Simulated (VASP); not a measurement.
**Hf12C13: relaxation of the atoms with PBE**

System: Hf12C13, a slab with vacuum.

```
CELL_PARAMETERS angstrom
6.57821 0.00000 0.00000
0.00000 6.57821 0.00000
0.00000 0.00000 20.08413
ATOMIC_POSITIONS crystal
Hf 0.00000 0.00000 0.19916
Hf 0.00000 0.50000 0.19916
Hf 0.50000 0.00000 0.19916
Hf 0.50000 0.50000 0.19916
Hf 0.25000 0.25000 0.31195
Hf 0.25000 0.75000 0.31195
Hf 0.75000 0.25000 0.31195
Hf 0.75000 0.75000 0.31195
Hf 0.00000 0.00000 0.42315
Hf 0.00000 0.50000 0.42315
Hf 0.50000 0.00000 0.42315
Hf 0.50000 0.50000 0.42315
C 0.25000 0.25000 0.19916
C 0.25000 0.75000 0.19916
C 0.75000 0.25000 0.19916
C 0.75000 0.75000 0.19916
C 0.00000 0.00000 0.31153
C 0.00000 0.50000 0.31153
C 0.50000 0.00000 0.31153
C 0.50000 0.50000 0.31153
C 0.25000 0.25000 0.42741
C 0.25000 0.75000 0.42741
C 0.75000 0.25000 0.42741
C 0.75000 0.75000 0.42741
C 0.31250 0.37500 0.50010
```

- Program: VASP 6.6.1
- Task: relaxation of the atoms
- Functional: PBE
- Potentials or basis: VASP PAW PBE potentials, release 64 (Hf_pv, C)
- Cutoff: 520 eV
- k mesh: 4 × 4 × 1
- Occupations: gaussian, width 0.1 eV
- Spin: no spin polarisation
- Dipole correction: yes
- Atoms held fixed (from 0): [0, 1, 2, 3, 4, 5, 6, 7, 8, 9, 10, 11, 12, 13, 14, 15, 16, 17, 18, 19, 20, 21, 22, 23]
- Further INCAR settings: LREAL = Auto; ALGO = Normal; EDIFF = 1e-07; IBRION = 2; EDIFFG = -0.025; NSW = 36
- Atoms held along some axes (from 0): atom 24 along a and b

```
Energy gained by relaxing : 19.8 meV/atom
Ionic steps               : 15
Band gap on the k mesh    : 0.07 eV
```

Step by step:
```tsv
step	energy change (eV)	largest force on free atoms (eV/Å)	pressure (GPa)
1	0.0000	3.1056	-2.14
2	-0.3789	1.8060	-1.84
3	-0.4956	0.1357	-1.47
4	-0.4961	0.0301	-1.50
5	-0.4961	0.0299	-1.50
6	-0.4961	0.0292	-1.50
7	-0.4961	0.0291	-1.50
8	-0.4961	0.0291	-1.50
9	-0.4961	0.0290	-1.50
10	-0.4961	0.0290	-1.50
11	-0.4961	0.0289	-1.50
12	-0.4961	0.0287	-1.50
13	-0.4961	0.0284	-1.50
14	-0.4961	0.0276	-1.50
15	-0.4961	0.0250	-1.50
```

Final structure:
```
CELL_PARAMETERS angstrom
6.57821 0.00000 0.00000
0.00000 6.57821 0.00000
0.00000 0.00000 20.08413
ATOMIC_POSITIONS crystal
Hf 0.00000 0.00000 0.19916
Hf 0.00000 0.50000 0.19916
Hf 0.50000 0.00000 0.19916
Hf 0.50000 0.50000 0.19916
Hf 0.25000 0.25000 0.31195
Hf 0.25000 0.75000 0.31195
Hf 0.75000 0.25000 0.31195
Hf 0.75000 0.75000 0.31195
Hf 0.00000 0.00000 0.42315
Hf 0.00000 0.50000 0.42315
Hf 0.50000 0.00000 0.42315
Hf 0.50000 0.50000 0.42315
C 0.25000 0.25000 0.19916
C 0.25000 0.75000 0.19916
C 0.75000 0.25000 0.19916
C 0.75000 0.75000 0.19916
C 0.00000 0.00000 0.31153
C 0.00000 0.50000 0.31153
C 0.50000 0.00000 0.31153
C 0.50000 0.50000 0.31153
C 0.25000 0.25000 0.42741
C 0.25000 0.75000 0.42741
C 0.75000 0.25000 0.42741
C 0.75000 0.75000 0.42741
C 0.31250 0.37500 0.48670
```

Levels at points of the mesh, in eV from the valence-band top:
| k point | band 82 | band 83 | band 84 | band 85 | band 86 | band 87 | band 88 | band 89 | band 90 | band 91 |
| --- | --- | --- | --- | --- | --- | --- | --- | --- | --- | --- |
| (0.00, 0.00, 0.00) | -0.35 | -0.30 | -0.19 | -0.05 | 0.00 | 0.07 | 0.44 | 0.74 | 0.84 | 1.03 |
| (0.50, 0.00, 0.00) | -1.37 | -1.30 | -1.27 | -1.19 | -0.03 | 0.11 | 0.77 | 1.08 | 1.71 | 1.82 |
| (0.00, 0.50, 0.00) | -1.40 | -1.31 | -1.24 | -1.20 | -0.20 | 0.58 | 0.75 | 1.28 | 1.50 | 1.73 |
| (0.50, 0.50, 0.00) | -1.28 | -1.04 | -0.95 | -0.89 | -0.10 | 0.20 | 0.66 | 0.75 | 1.10 | 1.87 |

It took 22 min on 8 MPI ranks on AMD EPYC 9R45 (Zen 5), on a shared host, peak memory 0.73 GiB a rank.

Caveat: spin-orbit coupling is left out, which moves the levels of the heavy elements.
